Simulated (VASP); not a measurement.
A run of VASP 6.6.1 is set up as follows.

File INCAR:

```
SYSTEM = InSb
PREC = Accurate
ENCUT = 500
EDIFF = 1E-6
ISMEAR = 0
SIGMA = 0.1
LREAL = .False.
LASPH = .True.
NELM = 120
ALGO = Normal
ISIF = 2
LWAVE = .False.
LCHARG = .False.
GGA = PS
NBANDS = 26
GGA_COMPAT = .False.
```

Contents of KPOINTS:

```
Automatic mesh
0
Gamma
  10 8 10
  0 0 0
```

The input POSCAR:

```
InSb
1.0
    4.5529599307      0.0000000000      0.0000000000
    0.0000000000      6.4388576829      0.0000000000
    0.0000000000      0.0000000000      4.6784717259
In Sb
2 2
Direct
    0.0000000000      0.0000000000      0.0000000000
    0.5000000000      0.5000000000      0.5000000000
    0.0000000000      0.2500000000      0.5000000000
    0.5000000000      0.7500000000      0.0000000000
```

Potentials or basis: VASP PAW PBE potentials, release 64 (In_d, Sb).

Launch:

```sh
$ cat potpaw_PBE.64/In_d/POTCAR potpaw_PBE.64/Sb/POTCAR > POTCAR
$ mpirun -np 1 vasp_std > vasp.out
```

(1) Estimate the band gap on the k mesh.

(2) What does it give for the largest force?

(3) What does it give for the pressure?

Results:

(1) 0.04 eV.

(2) 0.207 eV/Å.

(3) 0.5 GPa.

Caveat: the smearing spreads over this small gap; semilocal functionals underestimate gaps, and a narrow one can read as zero; the PAW data sets were made with another functional, which shifts forces and pressure a little; spin-orbit coupling is left out, which moves the levels of the heavy elements.

Cost: the PBEsol single point behind this (4 atoms in its input) took 10 min on one MPI rank of AMD EPYC 9755. The host was shared, so the time is rough.
